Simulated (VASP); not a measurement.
# MgO (Amm2) in VASP: single point with PBEsol

Aim: the single point of MgO with PBEsol.

Everything below comes from runs of VASP 6.6.1. Logs are shortened: lines on timing, memory, paths and dates and some standing lists are left out, and cuts for length are marked.

### Step 1. The cell of the first run

Symmetry: Amm2, No. 38, orthorhombic system. The conventional cell has a = 4.214 Å, b = 5.960 Å, c = 5.960 Å, α = 90.00°, β = 90.00°, γ = 90.00°. Within 2.7 Å of Mg (site symmetry mm2) lie 6 O at 2.05 to 2.16 Å. Mg (site symmetry mm2) has 6 O at 2.11 Å and 12 Mg at 2.90 to 3.05 Å within 3.1 Å. Within 2.8 Å of Mg (site symmetry m) lie 6 O at 2.11 Å. O (site symmetry m) has 6 Mg at 2.05 to 2.16 Å within 2.7 Å. Within 2.8 Å of O (site symmetry mm2) lie 6 Mg at 2.11 Å. Within 2.8 Å of O (site symmetry mm2) lie 6 Mg at 2.11 Å.

### Step 2. Single point, PBEsol (atom 1 (Mg) moved +0.075 Å towards its neighbour atom 2 (Mg) at 2.980 Å)

Input file INCAR:

```
PREC = Accurate
ENCUT = 520
EDIFF = 1E-6
ISMEAR = 0
SIGMA = 0.05
LREAL = F
LASPH = T
NELM = 80
ALGO = Normal
ISIF = 2
LWAVE = F
LCHARG = T
GGA = PS
LELF = T
LVHAR = T
NBANDS = 26
```

Input file KPOINTS:

```
Automatic mesh
0
Gamma
  6 6 6
```

Input file POSCAR:

```
MgO
1.0
    4.2142114404      0.0000000000      0.0000000000
    0.0000000000     -4.2142114404      0.0000000000
    0.0000000000      0.0000000000     -4.2142114404
Mg O
4 4
Direct
   -0.0125843255     -0.0125843255      0.0000000000
    0.5000000000      0.5000000000      0.0000000000
    0.5000000000      0.0000000000      0.5000000000
    0.0000000000      0.5000000000      0.5000000000
    0.5000000000      0.0000000000      0.0000000000
    0.0000000000      0.5000000000      0.0000000000
    0.0000000000      0.0000000000      0.5000000000
    0.5000000000      0.5000000000      0.5000000000
```

Potentials or basis: VASP PAW PBE potentials, release 64 (Mg, O).

Launch:

```bash
$ cat potpaw_PBE.64/Mg/POTCAR potpaw_PBE.64/O/POTCAR > POTCAR
$ mpirun -np 1 vasp_std > vasp.out
```

OUTCAR:

```text
PREC = Accurate
   ENCUT = 520
   EDIFF = 1E-6
   ISMEAR = 0
   LREAL = F
   LASPH = T
   NELM = 80
   ISIF = 2
   GGA = PS

 ion  position               nearest neighbor table
   1  0.987  0.987  0.000-   5 2.05   6 2.05   7 2.11   7 2.11   5 2.16   6 2.16   2 2.90   3 2.94
                             3 2.94   4 2.94   4 2.94   2 2.98   2 2.98   4 3.02   3 3.02   4 3.02
   2  0.500  0.500  0.000-   5 2.11   6 2.11   8 2.11   8 2.11   5 2.11   6 2.11   1 2.90   4 2.98
                             4 2.98   3 2.98   3 2.98   3 2.98   4 2.98   3 2.98   4 2.98   1 2.98
   3  0.500  0.000  0.500-   5 2.11   7 2.11   8 2.11   5 2.11   8 2.11   7 2.11   1 2.94   1 2.94
                             2 2.98   2 2.98   4 2.98   4 2.98   2 2.98   4 2.98   2 2.98   4 2.98
   4  0.000  0.500  0.500-   6 2.11   7 2.11   8 2.11   6 2.11   7 2.11   8 2.11   1 2.94   1 2.94
                             2 2.98   3 2.98   3 2.98   2 2.98   3 2.98   2 2.98   2 2.98   3 2.98
   5  0.500  0.000  0.000-   1 2.05   2 2.11   3 2.11   3 2.11   2 2.11   1 2.16
   6  0.000  0.500  0.000-   1 2.05   2 2.11   4 2.11   4 2.11   2 2.11   1 2.16
   7  0.000  0.000  0.500-   3 2.11   4 2.11   4 2.11   3 2.11   1 2.11   1 2.11
   8  0.500  0.500  0.500-   2 2.11   3 2.11   4 2.11   2 2.11   3 2.11   4 2.11

  LATTYP: Found a simple cubic cell.
 ALAT       =     4.2142114404

  Lattice vectors:

 A1 = (   4.2142114404,   0.0000000000,   0.0000000000)
 A2 = (   0.0000000000,  -4.2142114404,   0.0000000000)
 A3 = (   0.0000000000,   0.0000000000,  -4.2142114404)

Analysis of symmetry for initial positions (statically):
=====================================================================
 Subroutine PRICEL returns:
 Original cell was already a primitive cell.

 Routine SETGRP: Setting up the symmetry group for a
 simple cubic supercell.

 Subroutine GETGRP returns: Found  4 space group operations
 (whereof  4 operations were pure point group operations)
 out of a pool of 48 trial point group operations.

The static configuration has the point symmetry C_2v.

Analysis of symmetry for dynamics (positions and initial velocities):
=====================================================================
 Subroutine PRICEL returns:
 Original cell was already a primitive cell.

 Routine SETGRP: Setting up the symmetry group for a
 simple cubic supercell.

 Subroutine GETGRP returns: Found  4 space group operations
 (whereof  4 operations were pure point group operations)
 out of a pool of 48 trial point group operations.

The dynamic configuration has the point symmetry C_2v.

 Subroutine INISYM returns: Found  4 space group operations
 (whereof  4 operations are pure point group operations),
 and found     1 'primitive' translations

----------------------------------------------------------------------------------------

                                     Primitive cell

  volume of cell :      74.8426

  direct lattice vectors                    reciprocal lattice vectors
     4.214211440  0.000000000  0.000000000     0.237292318  0.000000000  0.000000000
     0.000000000 -4.214211440  0.000000000     0.000000000 -0.237292318  0.000000000
     0.000000000  0.000000000 -4.214211440     0.000000000  0.000000000 -0.237292318

  length of vectors
     4.214211440  4.214211440  4.214211440     0.237292318  0.237292318  0.237292318

  position of ions in fractional coordinates (direct lattice)
     0.987415674  0.987415674  0.000000000
     0.500000000  0.500000000  0.000000000
     0.500000000  0.000000000  0.500000000
     0.000000000  0.500000000  0.500000000
     0.500000000  0.000000000  0.000000000
     0.000000000  0.500000000  0.000000000
     0.000000000  0.000000000  0.500000000
     0.500000000  0.500000000  0.500000000

  ion indices of the primitive-cell ions
   primitive index   ion index
                 1           1
                 2           2
                 3           3
                 4           4
                 5           5
                 6           6
                 7           7
                 8           8

----------------------------------------------------------------------------------------

 KPOINTS: Automatic mesh

Automatic generation of k-mesh.
 Grid dimensions read from file:
 generate k-points for:    6    6    6

 Generating k-lattice:

  Cartesian coordinates                     Fractional coordinates (reciprocal lattice)
     0.039548720  0.000000000  0.000000000     0.166666667  0.000000000  0.000000000
     0.000000000 -0.039548720  0.000000000     0.000000000  0.166666667  0.000000000
     0.000000000  0.000000000 -0.039548720     0.000000000  0.000000000  0.166666667

  Length of vectors
     0.039548720  0.039548720  0.039548720

  Shift w.r.t. Gamma in fractional coordinates (k-lattice)
     0.000000000  0.000000000  0.000000000

 Subroutine IBZKPT returns following result:
 ===========================================

 Found     52 irreducible k-points:

 Following reciprocal coordinates:
            Coordinates               Weight
  0.000000  0.000000  0.000000      1.000000
  0.166667  0.000000  0.000000      4.000000
  0.000000  0.000000  0.166667      2.000000
  0.333333  0.000000  0.000000      4.000000
  0.000000  0.000000  0.333333      2.000000
  0.500000  0.000000  0.000000      2.000000
[... 16 lines left out ...]
  0.333333  0.000000  0.500000      4.000000
  0.500000  0.500000  0.000000      1.000000
 [... further k-points ...]
   k-points           NKPTS =     52   k-points in BZ     NKDIM =     52   number of bands    NBANDS=     26
   number of dos      NEDOS =    301   number of ions     NIONS =      8
   total plane-waves  NPLWV =  32768
   dimension x,y,z NGX =    32 NGY =   32 NGZ =   32
   dimension x,y,z NGXF=    64 NGYF=   64 NGZF=   64
   ions per type =               4   4
   NGX,Y,Z   is equivalent  to a cutoff of  12.62, 12.62, 12.62 a.u.
   NGXF,Y,Z  is equivalent  to a cutoff of  25.25, 25.25, 25.25 a.u.
 SYSTEM =  unknown system
   PREC   = accura    normal or accurate (medium, high low for compatibility)
   ISTART =      0    job   : 0-new  1-cont  2-samecut
   ICHARG =      2    charge: 1-file 2-atom 10-const
   ISPIN  =      1    spin polarized calculation?
   LNONCOLLINEAR =      F non collinear calculations
   LSORBIT =      F    spin-orbit coupling
   LASPH  =      T    aspherical Exc in radial PAW
   ENCUT  =  520.0 eV  38.22 Ry    6.18 a.u.   7.84  7.84  7.84*2*pi/ulx,y,z
   NELM   =     80;   NELMIN=  2; NELMDL= -5     # of ELM steps
   EDIFF  = 0.1E-05   stopping-criterion for ELM
   LREAL  =      F    real-space projection
   EDIFFG = 0.1E-04   stopping-criterion for IOM
   NSW    =      0    number of steps for IOM
   IBRION =     -1    ionic relax: 0-MD 1-quasi-New 2-CG
   NFREE  =      0    steps in history (QN), initial steepest desc. (CG)
   ISIF   =      2    stress and relaxation
   ISYM   =      2    0-nonsym 1-usesym 2-fastsym
   POTIM  = 0.5000    time-step for ionic-motion
   TEBEG  =    0.0;   TEEND  =   0.0 temperature during run
   PSTRESS=    0.0 pullay stress
   NELECT =      32.0000    total number of electrons
   NUPDOWN=      -1.0000    fix difference up-down
   EMIN   =  10.00;   EMAX   =-10.00  energy-range for DOS
   EFERMI =   0.00;   METHOD = LEGACY
   ISMEAR =     0;   SIGMA  =   0.05  broadening in eV -4-tet -1-fermi 0-gaus
   EFERMI_NEDOS =   21; number of points for ismear=-14 and -15
   IALGO  =     38    algorithm
   IMIX   =      4    mixing-type and parameters
     AMIX     =   0.40;   BMIX     =  1.00
     AMIX_MAG =   1.60;   BMIX_MAG =  1.00
  volume/ion in A,a.u.               =       9.36        63.13
  Fermi-wavevector in a.u.,A,eV,Ry     =   1.233318  2.330634 20.695468  1.521074
  Thomas-Fermi vector in A             =   2.368053
   LORBIT       =      0    0 simple, 1 ext, 2 COOP (PROOUT), +10 PAW based schemes
   GGA     = PS    functional components
   LHFCALC =     F    Hartree Fock is set to
   AEXX    =    0.0000 exact exchange contribution
   IVDW    =     0    specifies the selected vdW correction
   LEPSILON=     F    determine dielectric tensor
   LRPA    =     F    only Hartree local field effects (RPA)
 non-spin polarized calculation
 Gauss-broadening in eV      SIGMA  =   0.05
  energy-cutoff  :      520.00
  volume of cell :       74.84
 maximum number of plane-waves:      2040
   NGX = 15   NGY = 15   NGZ = 15

 number of electron      31.9999987 magnetization

 Free energy of the ion-electron system (eV)
  ---------------------------------------------------
  ext. energy  EPLUGINS =         0.00000000
  ---------------------------------------------------
  free energy    TOTEN  =       -50.02230023 eV

  energy without entropy =      -50.02230023  energy(sigma->0) =      -50.02230023

 E-fermi :   3.2860     XC(G=0): -11.3023

 val. band max:        3.0549612267   @ k =   0.0000   0.0000   0.0000
 cond. band min:       7.6735350489   @ k =   0.0000   0.0000   0.0000
 fundamental gap:      4.6185738222
 Fermi energy:         3.2859858404

 k-point     1 :       0.0000    0.0000    0.0000
  band No.  band energies     occupation
      1     -14.1433      2.00000
      2     -12.5710      2.00000
      3     -12.5697      2.00000
      4     -12.5647      2.00000
      5      -1.0847      2.00000
      6      -1.0845      2.00000
[... 18 lines left out ...]
     25      16.0142      0.00000
     26      16.0148      0.00000

 k-point     2 :       0.1667    0.0000    0.0000
  band No.  band energies     occupation
      1     -14.0438      2.00000
      2     -12.6799      2.00000
      3     -12.5567      2.00000
      4     -12.5535      2.00000
      5      -0.9488      2.00000
      6      -0.9481      2.00000
[... 18 lines left out ...]
     25      15.8635      0.00000
[... 608 lines left out ...]
     25      16.0560      0.00000
     26      16.0633      0.00000

 k-point    24 :       0.5000    0.5000    0.0000
  band No.  band energies     occupation
      1     -12.9172      2.00000
      2     -12.9100      2.00000
      3     -12.9080      2.00000
      4     -12.8960      2.00000
      5      -0.5000      2.00000
      6      -0.4845      2.00000
[... 18 lines left out ...]
     25      16.8130      0.00000
     26      16.9561      0.00000

 [... further k-points ...]

------------------------ aborting loop because EDIFF is reached ----------------------------------------

  FORCE on cell =-STRESS in cart. coord.  units (eV):
  Direction    XX          YY          ZZ          XY          YZ          ZX
  --------------------------------------------------------------------------------------
  -------------------------------------------------------------------------------------
  Total       -0.1416323     -0.1416323     -0.2507090      0.0017275      0.0000000      0.0000000
  in kB       -3.0319624     -3.0319624     -5.3669993      0.0369817      0.0000000      0.0000000
  external PRESSURE =      -3.8103081 kB  Pullay stress =       0.0000000 kB

 VOLUME and BASIS-vectors are now :
 -----------------------------------------------------------------------------
  energy-cutoff  :      520.00
  volume of cell :       74.84
      direct lattice vectors                 reciprocal lattice vectors
     4.214211440  0.000000000  0.000000000     0.237292318  0.000000000  0.000000000
     0.000000000 -4.214211440  0.000000000     0.000000000 -0.237292318  0.000000000
     0.000000000  0.000000000 -4.214211440     0.000000000  0.000000000 -0.237292318

 POSITION                                       TOTAL-FORCE (eV/Angst)
 -----------------------------------------------------------------------------------
      4.16118     -4.16118      0.00000         0.520088     -0.520088      0.000000
      2.10711     -2.10711      0.00000        -0.136218      0.136218      0.000000
      2.10711      0.00000     -2.10711        -0.135067     -0.039967      0.000000
      0.00000     -2.10711     -2.10711         0.039967      0.135067      0.000000
      2.10711      0.00000      0.00000        -0.149337      0.076810      0.000000
      0.00000     -2.10711      0.00000        -0.076810      0.149337      0.000000
      0.00000      0.00000     -2.10711        -0.077975      0.077975      0.000000
      2.10711     -2.10711     -2.10711         0.015351     -0.015351      0.000000
 -----------------------------------------------------------------------------------
    total drift:                               -0.000022      0.000022      0.000000

  FREE ENERGIE OF THE ION-ELECTRON SYSTEM (eV)
  ---------------------------------------------------
  free  energy   TOTEN  =       -50.0223002339 eV

  energy  without entropy=      -50.0223002339  energy(sigma->0) =      -50.02230023
```

Run time: 75 s. Hardware: 1 thread of Intel Xeon Platinum 8375C at 2.90GHz (Ice Lake), shared host; peak memory 0.22 GiB.

What came out:

* Free energy: -50.0223 eV
* Pressure: -0.4 GPa
* Largest force: 0.736 eV/Å
* Band gap on the k mesh: 4.62 eV

Forces on the atoms (eV/Å):
```
Mg   0.520 -0.520  0.000
Mg  -0.136  0.136  0.000
Mg  -0.135 -0.040  0.000
Mg   0.040  0.135  0.000
O   -0.149  0.077  0.000
O   -0.077  0.149  0.000
O   -0.078  0.078  0.000
O    0.015 -0.015  0.000
```

Caveat: the cell differs from its parent crystal (atom 1 (Mg) moved +0.075 Å towards its neighbour atom 2 (Mg) at 2.980 Å); the PAW data sets were made with another functional, which shifts forces and pressure a little.
